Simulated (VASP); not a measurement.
Set up this calculation in VASP 6.6.1, as the native input.

```yaml
Task: single point
Functional: PBE
Potentials_or_basis: VASP PAW PBE potentials, release 64 (Nd_3, Ag, O), 4f in core
Cutoff: 520 eV
k_mesh: 10 × 10 × 8
Occupations: gaussian, width 0.1 eV
Spin: no spin polarisation
Dipole_correction: no
k_mesh_for_the_DOS: 15 × 15 × 12
Occupations_for_the_DOS: tetrahedron
Further_INCAR_settings: ALGO = Normal; EDIFF = 1e-06
```

Crystal: NdAgO4.

```
CELL_PARAMETERS angstrom
2.62879 -3.00386 0.00000
2.62879 3.00386 0.00000
0.00000 0.00000 5.07603
ATOMIC_POSITIONS crystal
Nd 0.00000 0.00000 0.00000
Ag 0.50000 0.50000 0.50000
O 0.61983 0.38017 0.00000
O 0.38017 0.61983 0.00000
O 0.50000 0.00000 0.50000
O 0.00000 0.50000 0.50000
```

One way to write it, as run:

POSCAR

```
NdAgO4
1.0
    2.6287885857     -3.0038575276      0.0000000000
    2.6287885857      3.0038575276      0.0000000000
    0.0000000000      0.0000000000      5.0760287896
Nd Ag O
1 1 4
Direct
    0.0000000000      0.0000000000      0.0000000000
    0.5000000000      0.5000000000      0.5000000000
    0.6198294603      0.3801705397      0.0000000000
    0.3801705397      0.6198294603      0.0000000000
    0.5000000000      0.0000000000      0.5000000000
    0.0000000000      0.5000000000      0.5000000000
```

INCAR.step1

```
SYSTEM = NdAgO4
ALGO = Normal
EDIFF = 1E-6
ENCUT = 520
GGA = PE
GGA_COMPAT = .FALSE.
ISIF = 2
ISMEAR = 0
LASPH = .TRUE.
LCHARG = .TRUE.
LMAXMIX = 6
LORBIT = 11
LREAL = .FALSE.
LWAVE = .FALSE.
NBANDS = 32
NEDOS = 2001
NELM = 200
PREC = Accurate
SIGMA = 0.1
```

KPOINTS.step1

```
k-points
0
G
  10 10 8
  0 0 0
```

INCAR.step2

```
SYSTEM = NdAgO4
ALGO = Normal
EDIFF = 1E-6
ENCUT = 520
GGA = PE
GGA_COMPAT = .FALSE.
ICHARG = 11
ISIF = 2
ISMEAR = -5
LASPH = .TRUE.
LCHARG = .FALSE.
LMAXMIX = 6
LORBIT = 10
LREAL = .FALSE.
LWAVE = .FALSE.
NEDOS = 2001
NELM = 200
PREC = Accurate
SIGMA = 0.1
```

KPOINTS.step2

```
k-points
0
G
  15 15 12
  0 0 0
```

Potentials or basis: VASP PAW PBE potentials, release 64 (Nd_3, Ag, O), 4f in core.

Launch:

```sh
$ cat potpaw_PBE.64/Nd_3/POTCAR potpaw_PBE.64/Ag/POTCAR potpaw_PBE.64/O/POTCAR > POTCAR
$ cp INCAR.step1 INCAR
$ cp KPOINTS.step1 KPOINTS
$ mpirun -np 1 vasp_std > vasp.out
$ cp INCAR.step2 INCAR
$ cp KPOINTS.step2 KPOINTS
$ mpirun -np 1 vasp_std > vasp.out
```

It gave:

```yaml
Valence_electrons_inside_the_program's_atomic_spheres: Nd 8.46; Ag 9.90; O 4.96, 4.91 (each value once)
```

Caveat: the run has no spin polarisation.

Wall time 15 min on 1 thread of AMD EPYC 7R13 Processor (Zen 3), with other jobs on the host, peak memory 0.89 GiB.
